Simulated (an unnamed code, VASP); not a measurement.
MgI2: VASP beside the unnamed code

```
CELL_PARAMETERS angstrom
4.13073 0.00000 0.00000
-2.06536 3.57731 0.00000
0.00000 0.00000 7.12970
ATOMIC_POSITIONS crystal
Mg 0.00000 0.00000 0.00000
I 0.33333 0.66667 0.76569
I 0.66667 0.33333 0.23431
```

Alike in both runs: task single point; functional PBEsol; k mesh 6 × 6 × 4; occupations gaussian, width 0.02 eV; no spin polarisation.

|  | VASP | unnamed code |
| --- | --- | --- |
| version | VASP 6.6.1 | unnamed code |
| potentials or method | VASP PAW PBE potentials, release 64 (Mg, I) | scalar-relativistic, plane waves, PAW |
| plane-wave cutoff (eV) | 520 | 420 |
| valence electrons in the cell | 16 | 44 |

|  | VASP | unnamed code | unnamed code less VASP |
| --- | --- | --- | --- |
| gap on the k mesh at the Fermi level (eV) | 3.54 | 3.55 | +0.012 |
| least direct gap on the mesh (eV) | 3.69 | 3.70 | +0.008 |
| pressure (GPa) | -0.1 | -0.1 | +0.03 |
| traceless stress, the component that is largest in VASP (GPa) | -0.05 | -0.06 | -0.004 |

VASP's potentials were made for PBE, not for PBEsol. The functional is the same, so the differences come from potentials, cutoffs and numerics. VASP's potentials hold 16 valence electrons a cell and the unnamed code's 44, so a difference there can come from the potentials and not from the codes.

Neither program's run includes spin-orbit coupling.

Cost of the runs:

- unnamed code: 14 s of wall time on 1 thread of an Arm Neoverse V2, started by `dft run input.yaml --threads 1 --pin off --max-ram 2560MiB --backend cpu --events-out ev --progress --plain --runs-dir out`.

Each time is that of a single run on a host shared with other jobs, which can slow it. A run may also have computed things that aren't shown. The unnamed code was a development build. These times show the scale of the cost.
